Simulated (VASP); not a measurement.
**Be6S: single point with PBE**

The system is Be6S.

```xyz
7
Lattice="1.9312 1.1150 5.6219 -1.9312 1.1150 5.6219 0.0000 -2.2299 5.6219" Properties=species:S:1:pos:R:3 pbc="T T T"
Be   -1.2858    0.0031    9.3455
Be    0.6402   -1.1151    9.3455
Be   -0.6456   -1.1120    7.5203
Be   -0.6402    1.1151    7.5203
Be    1.2858   -0.0031    7.5203
Be    0.6456    1.1120    9.3455
S     0.0000    0.0000    0.0000
```

The cell was generated, and may not be a known phase.

* Program: VASP 6.6.1
* Task: single point
* Functional: PBE
* Potentials or basis: VASP PAW PBE potentials, release 64 (Be, S)
* Cutoff: 520 eV
* k mesh: 12 × 12 × 12
* Occupations: gaussian, width 0.1 eV
* Spin: no spin polarisation
* Dipole correction: no
* Further INCAR settings: ALGO = Normal; EDIFF = 1e-06; NBANDS = 18

```
Pressure               : 0.1 GPa
Largest force          : 0.007 eV/Å
Band gap on the k mesh : zero (bands 9 and 10 overlap by 1.58 eV)
```

Forces in eV/Å, atoms in the order of the input:
```
Be   0.000  0.000  0.007
Be   0.000  0.000  0.007
Be   0.000  0.001 -0.007
Be   0.000  0.000 -0.007
Be   0.000  0.000 -0.007
Be   0.000 -0.001  0.007
S    0.000  0.000  0.000
```

Levels at points of the mesh, in eV from the Fermi level:
```csv
k point,band 6,band 7,band 8,band 9,band 10,band 11,band 12,band 13
"(0.00, 0.00, 0.00)",-1.21,-0.77,0.09,0.09,0.50,0.98,0.98,1.96
"(0.50, 0.00, 0.00)",-3.79,-2.69,-2.40,-2.12,1.62,2.19,3.79,5.17
"(0.50, 0.50, 0.00)",-3.54,-3.43,-1.71,-1.21,1.01,1.56,3.29,3.47
"(0.50, 0.50, 0.50)",-2.89,-0.56,-0.44,0.11,0.11,0.93,0.93,2.02
```

Wall time 8.6 min on 1 thread of Intel(R) Xeon(R) 6975P-C (Granite Rapids) (shared host), peak memory 0.52 GiB.
